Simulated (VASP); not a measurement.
# Ta2S (P4/mmm) in VASP: single point with PBE

Aim: the single point of Ta2S with PBE.

Program: VASP 6.6.1. These are calculated values, not measurements. Logs are shortened: lines on timing, memory, paths and dates and some standing lists are left out, and cuts for length are marked.

### 1 The cell of the first run

Symmetry: P4/mmm, No. 123, tetragonal system. The conventional cell has a = 2.805 Å, b = 2.805 Å, c = 7.534 Å, α = 90.00°, β = 90.00°, γ = 90.00°. Ta (site symmetry 4mm) has 1 S at 2.37 Å and 5 Ta at 2.80 Å within 3.1 Å. Within 3.1 Å of S (site symmetry 4/mmm) lie 2 Ta at 2.37 Å and 4 S at 2.80 Å.

### 2 Single point, PBE

File INCAR:

```
SYSTEM = Ta2S
ALGO = Normal ; EDIFF = 1E-6
ENCUT = 500 ; GGA = PE
GGA_COMPAT = .False. ; ISIF = 2
ISMEAR = 0 ; LASPH = .True.
LCHARG = .False. ; LREAL = .False.
LWAVE = .False. ; NBANDS = 21
NELM = 120 ; PREC = Accurate
SIGMA = 0.1
```

File KPOINTS:

```
k-points
0
Gamma
  16 16 6
  0 0 0
```

File POSCAR:

```
Ta2S
1.0
    2.8048096770      0.0000000000      0.0000000000
    0.0000000000      2.8048096770      0.0000000000
    0.0000000000      0.0000000000      7.5337182083
Ta S
2 1
Direct
    0.5000000000      0.5000000000      0.1859259143
    0.5000000000      0.5000000000      0.8140740857
    0.5000000000      0.5000000000      0.5000000000
```

Potentials or basis: VASP PAW PBE potentials, release 64 (Ta_pv, S).

Launch:

```console
$ cat potpaw_PBE.64/Ta_pv/POTCAR potpaw_PBE.64/S/POTCAR > POTCAR
$ mpirun -np 1 vasp_std > vasp.out
```

OUTCAR:

```text
SYSTEM = Ta2S
   EDIFF = 1E-6
   ENCUT = 500
   GGA = PE
   ISIF = 2
   ISMEAR = 0
   LASPH = .True.
   LREAL = .False.
   NELM = 120
   PREC = Accurate

 ion  position               nearest neighbor table
   1  0.500  0.500  0.186-   3 2.37   2 2.80
   2  0.500  0.500  0.814-   3 2.37   1 2.80
   3  0.500  0.500  0.500-   1 2.37   2 2.37

  LATTYP: Found a simple tetragonal cell.
 ALAT       =     2.8048096770
 C/A-ratio  =     2.6859997917

  Lattice vectors:

 A1 = (   2.8048096770,   0.0000000000,   0.0000000000)
 A2 = (   0.0000000000,   2.8048096770,   0.0000000000)
 A3 = (   0.0000000000,   0.0000000000,   7.5337182083)

Analysis of symmetry for initial positions (statically):
=====================================================================
 Subroutine PRICEL returns:
 Original cell was already a primitive cell.

 Routine SETGRP: Setting up the symmetry group for a
 simple tetragonal supercell.

 Subroutine GETGRP returns: Found 16 space group operations
 (whereof 16 operations were pure point group operations)
 out of a pool of 16 trial point group operations.

The static configuration has the point symmetry D_4h.

Analysis of symmetry for dynamics (positions and initial velocities):
=====================================================================
 Subroutine PRICEL returns:
 Original cell was already a primitive cell.

 Routine SETGRP: Setting up the symmetry group for a
 simple tetragonal supercell.

 Subroutine GETGRP returns: Found 16 space group operations
 (whereof 16 operations were pure point group operations)
 out of a pool of 16 trial point group operations.

The dynamic configuration has the point symmetry D_4h.

 Subroutine INISYM returns: Found 16 space group operations
 (whereof 16 operations are pure point group operations),
 and found     1 'primitive' translations

----------------------------------------------------------------------------------------

                                     Primitive cell

  volume of cell :      59.2674

  direct lattice vectors                    reciprocal lattice vectors
     2.804809677  0.000000000  0.000000000     0.356530430  0.000000000  0.000000000
     0.000000000  2.804809677  0.000000000     0.000000000  0.356530430  0.000000000
     0.000000000  0.000000000  7.533718208     0.000000000  0.000000000  0.132736581

  length of vectors
     2.804809677  2.804809677  7.533718208     0.356530430  0.356530430  0.132736581

  position of ions in fractional coordinates (direct lattice)
     0.500000000  0.500000000  0.185925914
     0.500000000  0.500000000  0.814074086
     0.500000000  0.500000000  0.500000000

  ion indices of the primitive-cell ions
   primitive index   ion index
                 1           1
                 2           2
                 3           3

----------------------------------------------------------------------------------------

 KPOINTS: k-points

Automatic generation of k-mesh.
 Grid dimensions read from file:
 generate k-points for:   16   16    6

 Generating k-lattice:

  Cartesian coordinates                     Fractional coordinates (reciprocal lattice)
     0.022283152  0.000000000  0.000000000     0.062500000  0.000000000  0.000000000
     0.000000000  0.022283152  0.000000000     0.000000000  0.062500000  0.000000000
     0.000000000  0.000000000  0.022122764     0.000000000  0.000000000  0.166666667

  Length of vectors
     0.022283152  0.022283152  0.022122764

  Shift w.r.t. Gamma in fractional coordinates (k-lattice)
     0.000000000  0.000000000  0.000000000

 Subroutine IBZKPT returns following result:
 ===========================================

 Found    180 irreducible k-points:

 Following reciprocal coordinates:
            Coordinates               Weight
  0.000000  0.000000  0.000000      1.000000
  0.062500  0.000000  0.000000      4.000000
  0.125000  0.000000  0.000000      4.000000
  0.187500  0.000000  0.000000      4.000000
  0.250000  0.000000  0.000000      4.000000
  0.312500  0.000000  0.000000      4.000000
[... 16 lines left out ...]
  0.437500  0.125000  0.000000      8.000000
  0.500000  0.125000  0.000000      4.000000
 [... further k-points ...]
   k-points           NKPTS =    180   k-points in BZ     NKDIM =    180   number of bands    NBANDS=     21
   number of dos      NEDOS =    301   number of ions     NIONS =      3
   total plane-waves  NPLWV =  22400
   dimension x,y,z NGX =    20 NGY =   20 NGZ =   56
   dimension x,y,z NGXF=    40 NGYF=   40 NGZF=  112
   ions per type =               2   1
   NGX,Y,Z   is equivalent  to a cutoff of  11.85, 11.85, 12.36 a.u.
   NGXF,Y,Z  is equivalent  to a cutoff of  23.71, 23.71, 24.71 a.u.
 SYSTEM =  Ta2S
   PREC   = accura    normal or accurate (medium, high low for compatibility)
   ISTART =      0    job   : 0-new  1-cont  2-samecut
   ICHARG =      2    charge: 1-file 2-atom 10-const
   ISPIN  =      1    spin polarized calculation?
   LNONCOLLINEAR =      F non collinear calculations
   LSORBIT =      F    spin-orbit coupling
   LASPH  =      T    aspherical Exc in radial PAW
   ENCUT  =  500.0 eV  36.75 Ry    6.06 a.u.   5.11  5.11 13.74*2*pi/ulx,y,z
   NELM   =    120;   NELMIN=  2; NELMDL= -5     # of ELM steps
   EDIFF  = 0.1E-05   stopping-criterion for ELM
   LREAL  =      F    real-space projection
   EDIFFG = 0.1E-04   stopping-criterion for IOM
   NSW    =      0    number of steps for IOM
   IBRION =     -1    ionic relax: 0-MD 1-quasi-New 2-CG
   NFREE  =      0    steps in history (QN), initial steepest desc. (CG)
   ISIF   =      2    stress and relaxation
   ISYM   =      2    0-nonsym 1-usesym 2-fastsym
   POTIM  = 0.5000    time-step for ionic-motion
   TEBEG  =    0.0;   TEEND  =   0.0 temperature during run
   PSTRESS=    0.0 pullay stress
   NELECT =      28.0000    total number of electrons
   NUPDOWN=      -1.0000    fix difference up-down
   EMIN   =  10.00;   EMAX   =-10.00  energy-range for DOS
   EFERMI =   0.00;   METHOD = LEGACY
   ISMEAR =     0;   SIGMA  =   0.10  broadening in eV -4-tet -1-fermi 0-gaus
   EFERMI_NEDOS =   21; number of points for ismear=-14 and -15
   IALGO  =     38    algorithm
   IMIX   =      4    mixing-type and parameters
     AMIX     =   0.40;   BMIX     =  1.00
     AMIX_MAG =   1.60;   BMIX_MAG =  1.00
  volume/ion in A,a.u.               =      19.76       133.32
  Fermi-wavevector in a.u.,A,eV,Ry     =   1.275035  2.409467 22.119187  1.625714
  Thomas-Fermi vector in A             =   2.407770
   LORBIT       =      0    0 simple, 1 ext, 2 COOP (PROOUT), +10 PAW based schemes
   GGA     = PE    functional components
   LHFCALC =     F    Hartree Fock is set to
   AEXX    =    0.0000 exact exchange contribution
   IVDW    =     0    specifies the selected vdW correction
   LEPSILON=     F    determine dielectric tensor
   LRPA    =     F    only Hartree local field effects (RPA)
 non-spin polarized calculation
 Gauss-broadening in eV      SIGMA  =   0.10
  energy-cutoff  :      500.00
  volume of cell :       59.27
 maximum number of plane-waves:      1522
   NGX = 11   NGY = 11   NGZ = 27

 number of electron      27.9999993 magnetization

 Free energy of the ion-electron system (eV)
  ---------------------------------------------------
  ext. energy  EPLUGINS =         0.00000000
  ---------------------------------------------------
  free energy    TOTEN  =       -25.50999289 eV

  energy without entropy =      -25.49893100  energy(sigma->0) =      -25.50446195

 E-fermi :   5.2022     XC(G=0): -11.3717

 val. band max:        5.2006944045   @ k =   0.3125   0.1875   0.1667
 cond. band min:       5.2114296996   @ k =   0.0000   0.0000   0.0000
 fundamental gap:      0.0107352951
 Fermi energy:         5.2022099047

 k-point     1 :       0.0000    0.0000    0.0000
  band No.  band energies     occupation
      1     -29.6133      2.00000
      2     -29.1275      2.00000
      3     -28.6322      2.00000
      4     -28.6322      2.00000
      5     -28.5890      2.00000
      6     -28.5890      2.00000
[... 13 lines left out ...]
     20       9.4684      0.00000
     21      10.7267      0.00000

 k-point     2 :       0.0625    0.0000    0.0000
  band No.  band energies     occupation
      1     -29.6089      2.00000
      2     -29.1239      2.00000
      3     -28.6704      2.00000
      4     -28.6290      2.00000
      5     -28.6263      2.00000
      6     -28.5859      2.00000
[... 13 lines left out ...]
     20       9.9501      0.00000
     21      10.5429      0.00000

 k-point     3 :       0.1250    0.0000    0.0000
  band No.  band energies     occupation
      1     -29.5963      2.00000
      2     -29.1136      2.00000
      3     -28.7782      2.00000
      4     -28.7314      2.00000
      5     -28.6200      2.00000
      6     -28.5770      2.00000
[... 13 lines left out ...]
     20      10.0866      0.00000
     21      10.3107      0.00000

 k-point     4 :       0.1875    0.0000    0.0000
  band No.  band energies     occupation
      1     -29.5774      2.00000
      2     -29.0982      2.00000
      3     -28.9363      2.00000
      4     -28.8858      2.00000
      5     -28.6064      2.00000
      6     -28.5638      2.00000
[... 13 lines left out ...]
     20       9.5137      0.00000
     21       9.7559      0.00000

 k-point     5 :       0.2500    0.0000    0.0000
  band No.  band energies     occupation
      1     -29.5550      2.00000
      2     -29.1184      2.00000
      3     -29.0830      2.00000
      4     -29.0606      2.00000
      5     -28.5904      2.00000
      6     -28.5482      2.00000
[... 13 lines left out ...]
     20       9.1531      0.00000
     21       9.4165      0.00000
[... 382 lines left out ...]
     20       8.2670      0.00000
     21       8.6695      0.00000

 k-point    22 :       0.3750    0.1250    0.0000
  band No.  band energies     occupation
      1     -29.4973      2.00000
      2     -29.4261      2.00000
      3     -29.3659      2.00000
      4     -29.0318      2.00000
      5     -28.7010      2.00000
      6     -28.6564      2.00000
[... 13 lines left out ...]
     20       8.7717      0.00000
     21       8.9948      0.00000

 k-point    23 :       0.4375    0.1250    0.0000
  band No.  band energies     occupation
      1     -29.5225      2.00000
      2     -29.4844      2.00000
      3     -29.4601      2.00000
      4     -29.0214      2.00000
      5     -28.6912      2.00000
      6     -28.6468      2.00000
[... 13 lines left out ...]
     20       9.0536      0.00000
     21       9.9481      0.00000

 k-point    24 :       0.5000    0.1250    0.0000
  band No.  band energies     occupation
      1     -29.5559      2.00000
      2     -29.4929      2.00000
      3     -29.4799      2.00000
      4     -29.0177      2.00000
      5     -28.6877      2.00000
      6     -28.6435      2.00000
[... 13 lines left out ...]
     20       9.3473      0.00000
     21      10.3888      0.00000

 [... further k-points ...]
[... 5 lines left out ...]
  --------------------------------------------------------------------------------------
  -------------------------------------------------------------------------------------
  Total        0.0106670      0.0106670      0.0277364      0.0000000      0.0000000      0.0000000
  in kB        0.2883600      0.2883600      0.7497997      0.0000000      0.0000000      0.0000000
  external PRESSURE =       0.4421732 kB  Pullay stress =       0.0000000 kB

 VOLUME and BASIS-vectors are now :
 -----------------------------------------------------------------------------
  energy-cutoff  :      500.00
  volume of cell :       59.27
      direct lattice vectors                 reciprocal lattice vectors
     2.804809677  0.000000000  0.000000000     0.356530430  0.000000000  0.000000000
     0.000000000  2.804809677  0.000000000     0.000000000  0.356530430  0.000000000
     0.000000000  0.000000000  7.533718208     0.000000000  0.000000000  0.132736581

 POSITION                                       TOTAL-FORCE (eV/Angst)
 -----------------------------------------------------------------------------------
      1.40240      1.40240      1.40071         0.000000     -0.000000     -0.010420
      1.40240      1.40240      6.13300        -0.000000     -0.000000      0.010420
      1.40240      1.40240      3.76686         0.000000      0.000000      0.000000
 -----------------------------------------------------------------------------------
    total drift:                                0.000000     -0.000000     -0.000000

  FREE ENERGIE OF THE ION-ELECTRON SYSTEM (eV)
  ---------------------------------------------------
  free  energy   TOTEN  =       -25.5099928909 eV

  energy  without entropy=      -25.4989310028  energy(sigma->0) =      -25.50446195
```

Run time: 2.1 min. Hardware: 1 thread of Intel Xeon (Emerald Rapids), shared host; peak memory 0.3 GiB.

What came out:

| Item | Value |
| --- | --- |
| Free energy | -25.5100 eV |
| Pressure | 0.0 GPa |
| Largest force | 0.010 eV/Å |
| Band gap on the k mesh | zero (bands 14 and 15 overlap by 1.73 eV) |

Forces on the atoms (eV/Å):
```
Ta   0.000  0.000 -0.010
Ta   0.000  0.000  0.010
S    0.000  0.000  0.000
```

Caveat: spin-orbit coupling is left out, which moves the levels of the heavy elements.
